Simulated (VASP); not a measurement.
Wanted: the native input for a VASP 6.6.1 run.

```
Task                   : single point
Functional             : PBE
Potentials or basis    : VASP PAW PBE potentials, release 64 (In_d, S)
Cutoff                 : 500 eV
k mesh                 : 3 × 3 × 3
Occupations            : gaussian, width 0.2 eV
Spin                   : no spin polarisation
Dipole correction      : no
Further INCAR settings : ALGO = Normal; EDIFF = 1e-06; NBANDS = 44
```

The structure of In4S3 lies in POSCAR:

```
In4S3
1.0
    5.7389741630      0.0000000000      0.0000000000
    0.0000000000      5.7389741630      0.0000000000
    0.0000000000      0.0000000000      5.7389741630
In S
4 3
Direct
    0.7954251497      0.7954251497      0.7954251497
    0.2045748503      0.2045748503      0.7954251497
    0.2045748503      0.7954251497      0.2045748503
    0.7954251497      0.2045748503      0.2045748503
    0.0000000000      0.5000000000      0.5000000000
    0.5000000000      0.0000000000      0.5000000000
    0.5000000000      0.5000000000      0.0000000000
```

The cell was generated, and may not be a known phase.

These files were run (other wordings do the same):

INCAR

```
PREC = Accurate ; ENCUT = 500
EDIFF = 1E-6 ; ISMEAR = 0
SIGMA = 0.2 ; LREAL = False
LASPH = True ; NELM = 120
ALGO = Normal ; ISIF = 2
LWAVE = False ; LCHARG = True
GGA = PE ; LELF = True
LVHAR = True ; NBANDS = 44
GGA_COMPAT = False
```

KPOINTS

```
Automatic mesh
0
Gamma
  3 3 3
```

Potentials or basis: VASP PAW PBE potentials, release 64 (In_d, S).

Command:

```sh
$ cat potpaw_PBE.64/In_d/POTCAR potpaw_PBE.64/S/POTCAR > POTCAR
$ mpirun -np 1 vasp_std > vasp.out
```

Results of the run:

```json
{"Pressure": "0.4 GPa", "Largest force": "0.137 eV/Å", "Band gap on the k mesh": "zero (bands 35 and 36 overlap by 0.47 eV)"}
```

Caveat: the k points lie up to 0.36 Å⁻¹ apart; spin-orbit coupling is left out, which moves the levels of the heavy elements.

It took 40 s on 1 thread of Intel Xeon 8481C (shared host), peak memory 0.25 GiB.
